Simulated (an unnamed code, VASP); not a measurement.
**One calculation of Mg3CO3, two programs**

INCAR

```
PREC = Accurate ; ENCUT = 520
EDIFF = 1E-6 ; ISMEAR = 0
SIGMA = 0.05 ; LREAL = F
LASPH = T ; NELM = 150
ALGO = Normal ; ISIF = 2
LWAVE = F ; LCHARG = F
ISPIN = 2 ; MAGMOM = 0 0 0 0 0 0 2
LORBIT = 11 ; LDIPOL = T
IDIPOL = 3 ; DIPOL = 0.5 0.5 0.336
GGA = PE ; NBANDS = 27
```

Contents of KPOINTS:

```
Automatic mesh
0
Gamma
  9 9 1
```

Contents of POSCAR:

```
Mg3CO3
1.0
    3.0085896345      0.0000000000      0.0000000000
   -1.5042948172      2.6055150530      0.0000000000
    0.0000000000      0.0000000000     23.0789991983
O Mg C
3 3 1
Direct
    0.3333333333      0.6666666667      0.1733177408
    0.0000000000      0.0000000000      0.2797566348
    0.6666666667      0.3333333333      0.3878522578
    0.6666666667      0.3333333333      0.2265371878
    0.3333333333      0.6666666667      0.3281901435
    0.0000000000      0.0000000000      0.4367173425
    0.7777777778     -0.7777777778      0.5220763299
```

Input for the unnamed code:

```yaml
crystal:
  lattice:
    - [3.0085896345, 0.0, 0.0]
    - [-1.5042948172, 2.605515053, 0.0]
    - [0.0, 0.0, 23.0789991983]
  atoms:
    - { symbol: O, position: [0.3333333333, 0.6666666667, 0.1733177408] }
    - { symbol: Mg, position: [0.6666666667, 0.3333333333, 0.2265371878] }
    - { symbol: O, position: [0.0, 0.0, 0.2797566348] }
    - { symbol: Mg, position: [0.3333333333, 0.6666666667, 0.3281901435] }
    - { symbol: O, position: [0.6666666667, 0.3333333333, 0.3878522578] }
    - { symbol: Mg, position: [0.0, 0.0, 0.4367173425] }
    - { symbol: C, position: [0.7777777778, -0.7777777778, 0.5220763299], spin: 2.0 }
basis:
  ecutwfc: 420
kpoints:
  mp_grid: { grid: [9, 9, 1] }
hamiltonian:
  xc: pbe
  pseudopotentials: { kind: paw, paw: { folder: soft_1 } }
scf:
  occupations: { method: gaussian, width: 0.05 }
output:
  forces: true
  eigenvalues: true
  populations: true
magnetization:
  spin_polarized: true
efield:
  axis: 3
  dipole_correction: true
  ramp_width: 0.04
```

Alike in both runs: task single point; functional PBE; k mesh 9 × 9 × 1; occupations gaussian, width 0.05 eV; collinear spin.

|  | VASP | unnamed code |
| --- | --- | --- |
| version | VASP 6.6.1 | unnamed code |
| potentials or method | VASP PAW PBE potentials, release 64 (O, Mg, C) | scalar-relativistic, plane waves, PAW |
| plane-wave cutoff (eV) | 520 | 420 |
| valence electrons in the cell | 28 | 52 |

|  | VASP | unnamed code | unnamed code less VASP |
| --- | --- | --- | --- |
| gap on the k mesh at the Fermi level (eV) | none | none | - |
| rms of the force components (eV/Å) | 0.730 | 0.677 | -0.0535 |
| net moment per atom (μB) | 0.15 | 0.01 | -0.141 |
| size of the moment on the site where the two differ most (μB) | 0.00 | 0.79 | +0.788 |

The net moments are unlike, so the other rows may belong to different states. Site moments also hang on the region over which each program counts them. A gap of «none» marks a metal or a gap that the smearing closes. VASP's potentials hold 28 valence electrons a cell and the unnamed code's 52, so a difference there can come from the potentials and not from the codes. The unnamed code's warnings: seeded moment not kept, stability check not made, vacuum below fermi.

Cost of the runs:

|  | unnamed code | VASP |
| --- | --- | --- |
| wall time | 38 s | not given |
| run on | 2 threads | 1 core |
| processor | AMD EPYC 9R45 (Zen 5) | Intel Xeon Platinum 8488C (Sapphire Rapids) |
| launch command | `dft run input.yaml --threads 2 --pin off --max-ram 6144MiB --backend cpu --events-out ev --progress --plain --runs-dir out` | `mpirun -np 1 vasp_std > vasp.out` |

Each run was timed once on a host shared with other jobs, which can slow it. A run may also have computed things that aren't shown. The unnamed code was a development build.
